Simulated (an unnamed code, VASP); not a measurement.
**One calculation of CdSe, two programs**

File POSCAR:

```
CdSe
1.0
    0.0000000000      6.1405420000      6.1405420000
    6.1405420000      0.0000000000      6.1405420000
    6.1405420000      6.1405420000      0.0000000000
Cd Se
8 8
Direct
    0.0000000000      0.0000000000      0.0000000000
    0.0000000000      0.0000000000      0.5000000000
    0.0000000000      0.5000000000      0.0000000000
    0.0000000000      0.5000000000      0.5000000000
    0.5000000000      0.0000000000      0.0000000000
    0.5000000000      0.0000000000      0.5000000000
    0.5000000000      0.5000000000      0.0000000000
    0.5000000000      0.5000000000      0.5000000000
    0.3750000000      0.3750000000      0.3750000000
    0.3750000000      0.3750000000      0.8750000000
    0.3750000000      0.8750000000      0.3750000000
    0.3750000000      0.8750000000      0.8750000000
    0.8750000000      0.3750000000      0.3750000000
    0.8750000000      0.3750000000      0.8750000000
    0.8750000000      0.8750000000      0.3750000000
    0.8750000000      0.8750000000      0.8750000000
```

INCAR.step1

```
SYSTEM = CdSe
PREC     = Accurate       ! precision mode
ENCUT    = 550            ! plane-wave cutoff, eV
ISMEAR   = 0              ! smearing method
SIGMA    = 0.02           ! smearing width, eV
LREAL    = .False.        ! projectors in reciprocal space
LASPH    = .True.         ! aspherical terms in the spheres
NELM     = 120            ! most SCF steps
NBANDS   = 86             ! bands
GGA      = PE             ! functional
ALGO     = Normal         ! electronic algorithm
EDIFF    = 1E-5           ! SCF threshold, eV
LWAVE    = .True.         ! write WAVECAR
LCHARG   = .False.        ! write CHGCAR
GGA_COMPAT= .False.
```

File INCAR.step2:

```
SYSTEM = CdSe
PREC     = Accurate       ! precision mode
ENCUT    = 550            ! plane-wave cutoff, eV
EDIFF    = 1E-6           ! SCF threshold, eV
ISMEAR   = 0              ! smearing method
SIGMA    = 0.02           ! smearing width, eV
LREAL    = .False.        ! projectors in reciprocal space
LASPH    = .True.         ! aspherical terms in the spheres
NELM     = 120            ! most SCF steps
ALGO     = Normal         ! electronic algorithm
ISIF     = 2              ! what is computed and relaxed
LWAVE    = .False.        ! write WAVECAR
LCHARG   = .False.        ! write CHGCAR
METAGGA  = R2SCAN         ! meta-GGA
LMIXTAU  = .True.       
NBANDS   = 86             ! bands
ISTART   = 1            
GGA_COMPAT= .False.
```

Contents of KPOINTS:

```
Automatic mesh
0
Gamma
  2 2 2
  0 0 0
```

Input for the unnamed code:

```yaml
crystal:
  lattice:
    - [0.0, 3.070271, 3.070271]
    - [3.070271, 0.0, 3.070271]
    - [3.070271, 3.070271, 0.0]
  atoms:
    - { symbol: Cd, position: [0.0, 0.0, 0.0] }
    - { symbol: Se, position: [0.75, 0.75, 0.75] }
  supercell: [2, 2, 2]
basis:
  ecutwfc: 600.0
kpoints:
  mp_grid:
    grid: [2, 2, 2]
hamiltonian:
  xc: r2scan
scf:
  convergence:
    dr2_threshold: 1.0e-09
  occupations:
    method: gaussian
    width: 0.02
output:
  eigenvalues: true
```

Alike in both runs: task single point; functional r2SCAN; k mesh 2 × 2 × 2; occupations gaussian, width 0.02 eV; no spin polarisation.

|  | VASP | unnamed code |
| --- | --- | --- |
| version | VASP 6.6.1 | unnamed code |
| potentials or method | VASP PAW PBE potentials, release 64 (Cd, Se), cutoff 550 eV | plane waves, PAW |
| valence electrons in the cell | 144 | 288 |

The unnamed code gave:

* gap on the k mesh at the Fermi level (eV): 1.02

Problem. Estimate VASP's values.

Solution. gap on the k mesh at the Fermi level (eV): 1.01.

VASP's potentials were made for PBE, not for r2SCAN. VASP's potentials hold 144 valence electrons a cell and the unnamed code's 288, so a difference there can come from the potentials and not from the codes.

The k mesh is coarse, so the values compare programs but aren't converged.
